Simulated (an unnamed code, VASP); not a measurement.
# One calculation of Ti6H, two programs

INCAR

```
SYSTEM = Ti6H
  PREC = Accurate
  ENCUT = 520
  EDIFF = 1E-6
  ISMEAR = 0
  SIGMA = 0.1
  LREAL = .False.
  LASPH = .True.
  NELM = 60
  ALGO = Normal
  ISIF = 2
  LWAVE = .False.
  LCHARG = .True.
  LDIPOL = .True.
  IDIPOL = 3
  DIPOL = 0.5 0.5 0.345
  GGA = PE
  LELF = .True.
  LVHAR = .True.
  LVACPOTAV = .True.
  NBANDS = 46
```

File KPOINTS:

```
regular mesh
0
Gamma
  9 6 1
  0 0 0
```

The input POSCAR:

```
Ti6H
1.0
    2.8321726458      0.0000000000      0.0000000000
    0.0000000000      4.5795363026      0.0000000000
    0.0000000000      0.0000000000     23.5510893874
Ti H
6 1
Direct
    0.5000000000      0.0000000000      0.1698435233
    0.0000000000      0.5000000000      0.2259767339
    0.5000000000      0.0000000000      0.2821099444
    0.5000000000      0.5000000000      0.3394934593
    0.0000000000      0.0000000000      0.3940191404
    0.5000000000      0.5000000000      0.4480085492
    0.6250000000      0.6250000000      0.5528869248
```

Input for the unnamed code:

```yaml
crystal:
  lattice:
    - [2.8321726458, 0.0, 0.0]
    - [0.0, 4.5795363026, 0.0]
    - [0.0, 0.0, 23.5510893874]
  atoms:
    - { symbol: Ti, position: [0.5, 0.0, 0.1698435233] }
    - { symbol: Ti, position: [0.0, 0.5, 0.2259767339] }
    - { symbol: Ti, position: [0.5, 0.0, 0.2821099444] }
    - { symbol: Ti, position: [0.5, 0.5, 0.3394934593] }
    - { symbol: Ti, position: [0.0, 0.0, 0.3940191404] }
    - { symbol: Ti, position: [0.5, 0.5, 0.4480085492] }
    - { symbol: H, position: [0.625, 0.625, 0.5528869248] }
basis:
  ecutwfc: 420
kpoints:
  mp_grid: { grid: [9, 6, 1] }
hamiltonian:
  xc: pbe
scf:
  occupations: { method: gaussian, width: 0.1 }
output:
  forces: true
  eigenvalues: true
efield:
  axis: 3
  dipole_correction: true
  ramp_width: 0.04
```

Alike in both runs: task single point; functional PBE; k mesh 9 × 6 × 1; occupations gaussian, width 0.1 eV; no spin polarisation.

|  | VASP | unnamed code |
| --- | --- | --- |
| version | VASP 6.6.1 | unnamed code |
| potentials or method | VASP PAW PBE potentials, release 64 (Ti_sv, H) | scalar-relativistic, plane waves, PAW |
| plane-wave cutoff (eV) | 520 | 420 |
| valence electrons in the cell | 73 | 73 |

The unnamed code gave:

* gap on the k mesh at the Fermi level (eV): none
* rms of the force components (eV/Å): 0.516
* work function, face that differs most (eV): 3.39

Problem. Which values does VASP return?

Solution. gap on the k mesh at the Fermi level (eV): none; rms of the force components (eV/Å): 0.515; work function, face that differs most (eV): 3.39.

Atom by atom the forces differ by 0.004 eV/Å (rms over components). A gap of «none» marks a metal or a gap that the smearing closes.

Time and hardware:

- unnamed code: 28 s of wall time on 1 thread of an Arm Neoverse V2, started by `dft run input.yaml --threads 1 --pin off --max-ram 3072MiB --backend cpu --events-out ev --progress --plain --runs-dir out`.

Each run was timed once on a shared host, so it is rough. A time includes anything else that the run computed. The unnamed code was a development build.
